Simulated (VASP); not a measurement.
Wanted: the native input for a VASP 6.6.1 run.

```
Task                   : single point
Functional             : PBE
Potentials or basis    : VASP PAW PBE potentials, release 64 (Be, C)
Cutoff                 : 520 eV
k mesh                 : 21 × 21 × 21
Occupations            : gaussian, width 0.1 eV
Spin                   : no spin polarisation
Dipole correction      : no
Further INCAR settings : ALGO = Normal; EDIFF = 1e-06; NBANDS = 12
```

The structure of BeC2 lies in POSCAR:

```
BeC2
1.0
    1.2431707555      0.7177449703      3.5873687214
   -1.2431707555      0.7177449703      3.5873687214
    0.0000000000     -1.4354899406      3.5873687214
Be C
1 2
Direct
    0.0000000000      0.0000000000      0.0000000000
    0.8087067660      0.8087067660      0.8087067660
    0.1912932340      0.1912932340      0.1912932340
```

One way to write it, as run:

INCAR

```
PREC     = Accurate       # precision mode
ENCUT    = 520            # plane-wave cutoff, eV
EDIFF    = 1E-6           # SCF threshold, eV
ISMEAR   = 0              # smearing method
SIGMA    = 0.1            # smearing width, eV
LREAL    = F              # projectors in reciprocal space
LASPH    = T              # aspherical terms in the spheres
NELM     = 60             # most SCF steps
ALGO     = Normal         # electronic algorithm
ISIF     = 2              # what is computed and relaxed
LWAVE    = F              # write WAVECAR
LCHARG   = F              # write CHGCAR
GGA      = PE             # functional
NBANDS   = 12             # bands
```

KPOINTS

```
Automatic mesh
0
Gamma
  21 21 21
```

Potentials or basis: VASP PAW PBE potentials, release 64 (Be, C).

The run is started by

```bash
$ cat potpaw_PBE.64/Be/POTCAR potpaw_PBE.64/C/POTCAR > POTCAR
$ mpirun -np 1 vasp_std > vasp.out
```

Results of the run:

| Property | Result |
| --- | --- |
| Pressure | 0.5 GPa |
| Largest force | 0.018 eV/Å |
| Band gap on the k mesh | zero (band 5 reaches 11.12 eV, above the bottom of band 6 at 10.78 eV) |

Run time: 5.3 min on 1 thread of Intel Xeon 6975P-C (shared host), peak memory 0.32 GiB.
